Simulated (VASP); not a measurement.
# AcSiPd (P-6m2) in VASP: a series of runs, part 2 of 2

VASP 6.6.1. Earlier steps stand in the parts before.

## Step 3: Relaxation of shape and atoms at fixed volume, PBEsol (26.30 Å³/atom)

Input file INCAR:

```
SYSTEM = AcSiPd
PREC = Accurate ; ENCUT = 600
EDIFF = 1E-6 ; ISMEAR = 0
SIGMA = 0.05 ; LREAL = .FALSE.
LASPH = .TRUE. ; NELM = 100
ALGO = Normal ; ISIF = 4
LWAVE = .FALSE. ; LCHARG = .FALSE.
GGA = PS ; IBRION = 2
NSW = 60 ; EDIFFG = -0.04
```

Input file KPOINTS:

```
Automatic mesh
0
G
  6 6 4
  0 0 0
```

Input file POSCAR:

```
AcSiPd
1.0
    4.3735188828      0.0000000000      0.0000000000
   -2.1867594414      3.7875784564      0.0000000000
    0.0000000000      0.0000000000      4.7634695177
Ac Pd Si
1 1 1
Direct
    0.0000000000      0.0000000000      0.0000000000
    0.6666666667      0.3333333333      0.5000000000
    0.3333333333      0.6666666667      0.5000000000
```

Potentials or basis: VASP PAW PBE potentials, release 64 (Ac, Pd, Si).

The run is started by

```sh
cat potpaw_PBE.64/Ac/POTCAR potpaw_PBE.64/Pd/POTCAR potpaw_PBE.64/Si/POTCAR > POTCAR
mpirun -np 1 vasp_std > vasp.out
```

OUTCAR:

```text
SYSTEM = AcSiPd
   PREC = Accurate
   ENCUT = 600
   EDIFF = 1E-6
   ISMEAR = 0
   LREAL = .FALSE.
   LASPH = .TRUE.
   NELM = 100
   ISIF = 4
   GGA = PS
   IBRION = 2
   NSW = 60
   EDIFFG = -0.04

 ion  position               nearest neighbor table
   1  0.000  0.000  0.000-   2 3.47   2 3.47   2 3.47   2 3.47   2 3.47   2 3.47
   2  0.667  0.333  0.500-   3 2.53   3 2.53   3 2.53   1 3.47   1 3.47   1 3.47   1 3.47   1 3.47
                             1 3.47
   3  0.333  0.667  0.500-   2 2.53   2 2.53   2 2.53

  LATTYP: Found a hexagonal cell.
 ALAT       =     4.3735188828
 C/A-ratio  =     1.0891617586

  Lattice vectors:

 A1 = (   4.3735188828,   0.0000000000,   0.0000000000)
 A2 = (  -2.1867594414,   3.7875784564,   0.0000000000)
 A3 = (   0.0000000000,   0.0000000000,   4.7634695177)

Analysis of symmetry for initial positions (statically):
=====================================================================
 Subroutine PRICEL returns:
 Original cell was already a primitive cell.
[... 216 lines left out ...]

 E-fermi :   6.4921     XC(G=0): -10.3314

 val. band max:        6.4767695384   @ k =   0.3333  -0.0000   0.2500
 cond. band min:       6.5366496742   @ k =   0.1667   0.1667   0.5000
 fundamental gap:      0.0598801357
 Fermi energy:         6.4921443909

 k-point     1 :       0.0000    0.0000    0.0000
  band No.  band energies     occupation
      1     -28.6193      2.00000
      2      -8.2856      2.00000
      3      -8.1661      2.00000
      4      -8.1661      2.00000
      5      -1.8688      2.00000
      6       2.6833      2.00000
[... 376 lines left out ...]
      3      -8.4654      2.00000
      4      -8.3749      2.00000
      5      -0.6051      2.00000
      6       2.6982      2.00000
[... 8 lines left out ...]
     15      10.0654      0.00000
     16      11.0355      0.00000

------------------------ aborting loop because EDIFF is reached ----------------------------------------

  FORCE on cell =-STRESS in cart. coord.  units (eV):
  Direction    XX          YY          ZZ          XY          YZ          ZX
  --------------------------------------------------------------------------------------
  -------------------------------------------------------------------------------------
  Total       -4.1243480     -4.1243480     -4.2609794      0.0000000     -0.0000000      0.0000000
  in kB      -83.7432578    -83.7432578    -86.5175047      0.0000000     -0.0000000      0.0000000
  external PRESSURE =     -84.6680068 kB  Pullay stress =       0.0000000 kB

 VOLUME and BASIS-vectors are now :
 -----------------------------------------------------------------------------
  energy-cutoff  :      600.00
  volume of cell :       78.91
      direct lattice vectors                 reciprocal lattice vectors
     4.386780032  0.000000000  0.000000000     0.227957635  0.131611402 -0.000000000
    -2.193390016  3.799062949 -0.000000000     0.000000000  0.263222803 -0.000000000
     0.000000000  0.000000000  4.734713299     0.000000000  0.000000000  0.211206030

 POSITION                                       TOTAL-FORCE (eV/Angst)
 -----------------------------------------------------------------------------------
      4.38678      0.00000     -0.00000        -0.000000      0.000000     -0.000000
      2.19339      1.26635      2.36736         0.000000     -0.000000      0.000000
     -0.00000      2.53271      2.36736        -0.000000      0.000000      0.000000
 -----------------------------------------------------------------------------------
    total drift:                               -0.000000      0.000000     -0.000000

  FREE ENERGIE OF THE ION-ELECTRON SYSTEM (eV)
  ---------------------------------------------------
  free  energy   TOTEN  =       -18.5555785297 eV

  energy  without entropy=      -18.5515867996  energy(sigma->0) =      -18.55358266

 reached required accuracy - stopping structural energy minimisation
```

OSZICAR:

```text
N       E                     dE             d eps       ncg     rms          rms(c)
DAV:   1     0.216875041305E+03    0.21688E+03   -0.11211E+04   672   0.156E+03
[... 13 lines left out ...]
       N       E                     dE             d eps       ncg     rms          rms(c)
DAV:   1    -0.185606361000E+02   -0.71780E-02   -0.35941E-01   856   0.495E+00    0.385E-01
DAV:   2    -0.185570755762E+02    0.35605E-02   -0.65317E-03   952   0.698E-01    0.207E-01
DAV:   3    -0.185556887677E+02    0.13868E-02   -0.41176E-03  1008   0.545E-01    0.802E-02
DAV:   4    -0.185555764901E+02    0.11228E-03   -0.70794E-04   968   0.234E-01    0.386E-02
DAV:   5    -0.185555783526E+02   -0.18625E-05   -0.60709E-05  1008   0.515E-02    0.159E-02
DAV:   6    -0.185555785297E+02   -0.17715E-06   -0.65030E-06   976   0.196E-02
   2 F= -.18555579E+02 E0= -.18553583E+02  d E =-.212103E-02
```

It took 24 s on 1 thread of Intel Xeon 6975P-C (Granite Rapids), shared host; peak memory 0.26 GiB.

Results:

```yaml
Free_energy: -18.5556 eV
Energy_gained_by_relaxing: 0.7 meV/atom
Ionic_steps: 2
Pressure_after_relaxing: -8.5 GPa
Band_gap_on_the_k_mesh: zero (an odd number of electrons rules out a gap without spin polarisation)
```

Stress tensor (GPa, compression positive):
```
-8.37  0.00  0.00
 0.00 -8.37  0.00
 0.00  0.00 -8.65
```

Step by step:
| step | energy change (eV) | largest force (eV/Å) | pressure (GPa) | volume (Å³) |
| --- | --- | --- | --- | --- |
| 1 | 0.0000 | 0.0000 | -8.39 | 78.91 |
| 2 | -0.0021 | 0.0000 | -8.47 | 78.91 |

Final structure:
```xyz
3
Lattice="4.3868 0.0000 0.0000 -2.1934 3.7991 0.0000 0.0000 0.0000 4.7347" Properties=species:S:1:pos:R:3 pbc="T T T"
Ac    4.3868    0.0000    0.0000
Pd    2.1934    1.2664    2.3674
Si    0.0000    2.5327    2.3674
```

Caveat: the PAW data sets were made with another functional, which shifts forces and pressure a little; spin-orbit coupling is left out, which moves the levels of the heavy elements.

The gap in the log of VASP goes by the Fermi energy; the results here count the filled bands.